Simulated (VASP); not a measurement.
# Cs3Ge (Pm-3m) in VASP: single point with PBE

Aim: the single point of Cs3Ge with PBE.

Everything below comes from runs of VASP 6.6.1. Logs are shortened: lines on timing, memory, paths and dates and some standing lists are left out, and cuts for length are marked.

### Step 1. The cell of the first run

It takes space group Pm-3m (No. 221, cubic). Conventional cell: a = 5.480 Å, b = 5.480 Å, c = 5.480 Å, α = 90.00°, β = 90.00°, γ = 90.00°. Ge (site symmetry m-3m) has 12 Cs at 3.88 Å within 5.1 Å. Within 5.1 Å of Cs (site symmetry 4/mmm) lie 4 Ge at 3.88 Å and 8 Cs at 3.88 Å.

### Step 2. Single point, PBE

Input file INCAR:

```
SYSTEM = Cs3Ge
PREC = Accurate ; ENCUT = 500
EDIFF = 1E-6 ; ISMEAR = -1
SIGMA = 0.0619 ; LREAL = .FALSE.
LASPH = .TRUE. ; NELM = 120
ALGO = Normal ; ISIF = 2
LWAVE = .FALSE. ; LCHARG = .FALSE.
GGA = PE ; NBANDS = 28
GGA_COMPAT = .FALSE.
```

Input file KPOINTS:

```
Automatic mesh
0
G
  6 6 6
  0 0 0
```

Input file POSCAR:

```
Cs3Ge
1.0
    5.4802180000      0.0000000000      0.0000000000
    0.0000000000      5.4802180000      0.0000000000
    0.0000000000      0.0000000000      5.4802180000
Ge Cs
1 3
Direct
    0.0000000000      0.0000000000      0.0000000000
    0.0000000000      0.5000000000      0.5000000000
    0.5000000000      0.0000000000      0.5000000000
    0.5000000000      0.5000000000      0.0000000000
```

Potentials or basis: VASP PAW PBE potentials, release 64 (Ge_d, Cs_sv).

Started as:

```bash
$ cat potpaw_PBE.64/Ge_d/POTCAR potpaw_PBE.64/Cs_sv/POTCAR > POTCAR
$ mpirun -np 1 vasp_std > vasp.out
```

OUTCAR:

```text
SYSTEM = Cs3Ge
   PREC = Accurate
   ENCUT = 500
   EDIFF = 1E-6
   ISMEAR = -1
   LREAL = .FALSE.
   LASPH = .TRUE.
   NELM = 120
   ISIF = 2
   GGA = PE

 ion  position               nearest neighbor table
   1  0.000  0.000  0.000-
   2  0.000  0.500  0.500-
   3  0.500  0.000  0.500-
   4  0.500  0.500  0.000-

  LATTYP: Found a simple cubic cell.
 ALAT       =     5.4802180000

  Lattice vectors:

 A1 = (   5.4802180000,   0.0000000000,   0.0000000000)
 A2 = (   0.0000000000,   5.4802180000,   0.0000000000)
 A3 = (   0.0000000000,   0.0000000000,   5.4802180000)

Analysis of symmetry for initial positions (statically):
=====================================================================
 Subroutine PRICEL returns:
 Original cell was already a primitive cell.

 Routine SETGRP: Setting up the symmetry group for a
 simple cubic supercell.

 Subroutine GETGRP returns: Found 48 space group operations
 (whereof 48 operations were pure point group operations)
 out of a pool of 48 trial point group operations.

The static configuration has the point symmetry O_h .

Analysis of symmetry for dynamics (positions and initial velocities):
=====================================================================
 Subroutine PRICEL returns:
 Original cell was already a primitive cell.

 Routine SETGRP: Setting up the symmetry group for a
 simple cubic supercell.

 Subroutine GETGRP returns: Found 48 space group operations
 (whereof 48 operations were pure point group operations)
 out of a pool of 48 trial point group operations.

The dynamic configuration has the point symmetry O_h .

 Subroutine INISYM returns: Found 48 space group operations
 (whereof 48 operations are pure point group operations),
 and found     1 'primitive' translations

----------------------------------------------------------------------------------------

                                     Primitive cell

  volume of cell :     164.5862

  direct lattice vectors                    reciprocal lattice vectors
     5.480218000  0.000000000  0.000000000     0.182474493  0.000000000  0.000000000
     0.000000000  5.480218000  0.000000000     0.000000000  0.182474493  0.000000000
     0.000000000  0.000000000  5.480218000     0.000000000  0.000000000  0.182474493

  length of vectors
     5.480218000  5.480218000  5.480218000     0.182474493  0.182474493  0.182474493

  position of ions in fractional coordinates (direct lattice)
     0.000000000  0.000000000  0.000000000
     0.000000000  0.500000000  0.500000000
     0.500000000  0.000000000  0.500000000
     0.500000000  0.500000000  0.000000000

  ion indices of the primitive-cell ions
   primitive index   ion index
                 1           1
                 2           2
                 3           3
                 4           4

----------------------------------------------------------------------------------------

 KPOINTS: Automatic mesh

Automatic generation of k-mesh.
 Grid dimensions read from file:
 generate k-points for:    6    6    6

 Generating k-lattice:

  Cartesian coordinates                     Fractional coordinates (reciprocal lattice)
     0.030412415  0.000000000  0.000000000     0.166666667  0.000000000  0.000000000
     0.000000000  0.030412415  0.000000000     0.000000000  0.166666667  0.000000000
     0.000000000  0.000000000  0.030412415     0.000000000  0.000000000  0.166666667

  Length of vectors
     0.030412415  0.030412415  0.030412415

  Shift w.r.t. Gamma in fractional coordinates (k-lattice)
     0.000000000  0.000000000  0.000000000

 Subroutine IBZKPT returns following result:
 ===========================================

 Found     20 irreducible k-points:

 Following reciprocal coordinates:
            Coordinates               Weight
  0.000000  0.000000  0.000000      1.000000
  0.166667  0.000000  0.000000      6.000000
  0.333333  0.000000  0.000000      6.000000
  0.500000  0.000000  0.000000      3.000000
  0.166667  0.166667  0.000000     12.000000
  0.333333  0.166667  0.000000     24.000000
[... 12 lines left out ...]
  0.500000  0.500000  0.333333      6.000000
  0.500000  0.500000  0.500000      1.000000
   k-points           NKPTS =     20   k-points in BZ     NKDIM =     20   number of bands    NBANDS=     28
   number of dos      NEDOS =    301   number of ions     NIONS =      4
   total plane-waves  NPLWV =  64000
   dimension x,y,z NGX =    40 NGY =   40 NGZ =   40
   dimension x,y,z NGXF=    80 NGYF=   80 NGZF=   80
   ions per type =               1   3
   NGX,Y,Z   is equivalent  to a cutoff of  12.13, 12.13, 12.13 a.u.
   NGXF,Y,Z  is equivalent  to a cutoff of  24.27, 24.27, 24.27 a.u.
 SYSTEM =  Cs3Ge
   PREC   = accura    normal or accurate (medium, high low for compatibility)
   ISTART =      0    job   : 0-new  1-cont  2-samecut
   ICHARG =      2    charge: 1-file 2-atom 10-const
   ISPIN  =      1    spin polarized calculation?
   LNONCOLLINEAR =      F non collinear calculations
   LSORBIT =      F    spin-orbit coupling
   LASPH  =      T    aspherical Exc in radial PAW
   ENCUT  =  500.0 eV  36.75 Ry    6.06 a.u.   9.99  9.99  9.99*2*pi/ulx,y,z
   NELM   =    120;   NELMIN=  2; NELMDL= -5     # of ELM steps
   EDIFF  = 0.1E-05   stopping-criterion for ELM
   LREAL  =      F    real-space projection
   EDIFFG = 0.1E-04   stopping-criterion for IOM
   NSW    =      0    number of steps for IOM
   IBRION =     -1    ionic relax: 0-MD 1-quasi-New 2-CG
   NFREE  =      0    steps in history (QN), initial steepest desc. (CG)
   ISIF   =      2    stress and relaxation
   ISYM   =      2    0-nonsym 1-usesym 2-fastsym
   POTIM  = 0.5000    time-step for ionic-motion
   TEBEG  =    0.0;   TEEND  =   0.0 temperature during run
   PSTRESS=    0.0 pullay stress
   NELECT =      41.0000    total number of electrons
   NUPDOWN=      -1.0000    fix difference up-down
   EMIN   =  10.00;   EMAX   =-10.00  energy-range for DOS
   EFERMI =   0.00;   METHOD = LEGACY
   ISMEAR =    -1;   SIGMA  =   0.06  broadening in eV -4-tet -1-fermi 0-gaus
   EFERMI_NEDOS =   21; number of points for ismear=-14 and -15
   IALGO  =     38    algorithm
   IMIX   =      4    mixing-type and parameters
     AMIX     =   0.40;   BMIX     =  1.00
     AMIX_MAG =   1.60;   BMIX_MAG =  1.00
  volume/ion in A,a.u.               =      41.15       277.67
  Fermi-wavevector in a.u.,A,eV,Ry     =   1.030082  1.946572 14.436707  1.061068
  Thomas-Fermi vector in A             =   2.164162
   LORBIT       =      0    0 simple, 1 ext, 2 COOP (PROOUT), +10 PAW based schemes
   GGA     = PE    functional components
   LHFCALC =     F    Hartree Fock is set to
   AEXX    =    0.0000 exact exchange contribution
   IVDW    =     0    specifies the selected vdW correction
   LEPSILON=     F    determine dielectric tensor
   LRPA    =     F    only Hartree local field effects (RPA)
 non-spin polarized calculation
  energy-cutoff  :      500.00
  volume of cell :      164.59
 maximum number of plane-waves:      4224
 NGX is ok and might be reduce to    40

 number of electron      41.0000011 magnetization

 Free energy of the ion-electron system (eV)
  ---------------------------------------------------
  ext. energy  EPLUGINS =         0.00000000
  ---------------------------------------------------
  free energy    TOTEN  =        -5.58810395 eV

  energy without entropy =       -5.50388583  energy(sigma->0) =       -5.54599489

 E-fermi :   3.2566     XC(G=0):  -8.5344

 val. band max:        3.2173760712   @ k =   0.5000   0.3333   0.1667
 cond. band min:       3.2845374184   @ k =   0.3333   0.1667   0.0000
 fundamental gap:      0.0671613472
 Fermi energy:         3.2565716854

 k-point     1 :       0.0000    0.0000    0.0000
  band No.  band energies     occupation
      1     -20.2759      2.00000
      2     -20.2759      2.00000
      3     -20.2759      2.00000
      4     -20.2751      2.00000
      5     -20.2751      2.00000
      6     -20.2171      2.00000
[... 20 lines left out ...]
     27       4.4345      0.00000
     28       5.3087      0.00000

 k-point     2 :       0.1667    0.0000    0.0000
  band No.  band energies     occupation
      1     -20.2759      2.00000
      2     -20.2759      2.00000
      3     -20.2759      2.00000
      4     -20.2751      2.00000
      5     -20.2750      2.00000
      6     -20.1941      2.00000
[... 20 lines left out ...]
     27       4.9602      0.00000
     28       6.1013      0.00000

 k-point     3 :       0.3333    0.0000    0.0000
  band No.  band energies     occupation
      1     -20.2759      2.00000
      2     -20.2759      2.00000
      3     -20.2759      2.00000
      4     -20.2750      2.00000
      5     -20.2746      2.00000
      6     -20.1343      2.00000
[... 20 lines left out ...]
     27       5.9283      0.00000
     28       7.0601      0.00000

 k-point     4 :       0.5000    0.0000    0.0000
  band No.  band energies     occupation
      1     -20.2759      2.00000
      2     -20.2759      2.00000
      3     -20.2759      2.00000
      4     -20.2750      2.00000
      5     -20.2745      2.00000
      6     -20.0860      2.00000
[... 454 lines left out ...]
     27       6.6088      0.00000
     28       6.6550      0.00000

 k-point    19 :       0.5000    0.5000    0.3333
  band No.  band energies     occupation
      1     -20.2777      2.00000
      2     -20.2773      2.00000
      3     -20.2773      2.00000
      4     -20.2744      2.00000
      5     -20.2743      2.00000
      6     -19.9439      2.00000
[... 20 lines left out ...]
     27       6.7572      0.00000
     28       6.7572      0.00000

 k-point    20 :       0.5000    0.5000    0.5000
  band No.  band energies     occupation
      1     -20.2778      2.00000
      2     -20.2778      2.00000
      3     -20.2778      2.00000
      4     -20.2744      2.00000
      5     -20.2744      2.00000
      6     -19.9426      2.00000
[... 20 lines left out ...]
     27       6.8665      0.00000
     28       6.8665      0.00000

------------------------ aborting loop because EDIFF is reached ----------------------------------------

  FORCE on cell =-STRESS in cart. coord.  units (eV):
  Direction    XX          YY          ZZ          XY          YZ          ZX
  --------------------------------------------------------------------------------------
  -------------------------------------------------------------------------------------
  Total        2.7912543      2.7912543      2.7912543      0.0000000      0.0000000     -0.0000000
  in kB       27.1716799     27.1716799     27.1716799      0.0000000      0.0000000     -0.0000000
  external PRESSURE =      27.1716799 kB  Pullay stress =       0.0000000 kB

 VOLUME and BASIS-vectors are now :
 -----------------------------------------------------------------------------
  energy-cutoff  :      500.00
  volume of cell :      164.59
      direct lattice vectors                 reciprocal lattice vectors
     5.480218000  0.000000000  0.000000000     0.182474493  0.000000000  0.000000000
     0.000000000  5.480218000  0.000000000     0.000000000  0.182474493  0.000000000
     0.000000000  0.000000000  5.480218000     0.000000000  0.000000000  0.182474493

 POSITION                                       TOTAL-FORCE (eV/Angst)
 -----------------------------------------------------------------------------------
      0.00000      0.00000      0.00000         0.000000      0.000000      0.000000
      0.00000      2.74011      2.74011         0.000000      0.000000      0.000000
      2.74011      0.00000      2.74011         0.000000      0.000000      0.000000
      2.74011      2.74011      0.00000         0.000000      0.000000      0.000000
 -----------------------------------------------------------------------------------
    total drift:                                0.000000     -0.000000     -0.000000

  FREE ENERGIE OF THE ION-ELECTRON SYSTEM (eV)
  ---------------------------------------------------
  free  energy   TOTEN  =        -5.5881039469 eV

  energy  without entropy=       -5.5038858338  energy(sigma->0) =       -5.54599489
```

It took 2.9 min on 1 thread of Intel Xeon (Emerald Rapids), shared host; peak memory 0.27 GiB.

What came out:

```yaml
Free_energy: -5.5881 eV
Pressure: 2.7 GPa
Band_gap_on_the_k_mesh: zero (an odd number of electrons rules out a gap without spin polarisation)
```

Caveat: spin-orbit coupling is left out, which moves the levels of the heavy elements.

The gap in the log of VASP goes by the Fermi energy; the results here count the filled bands.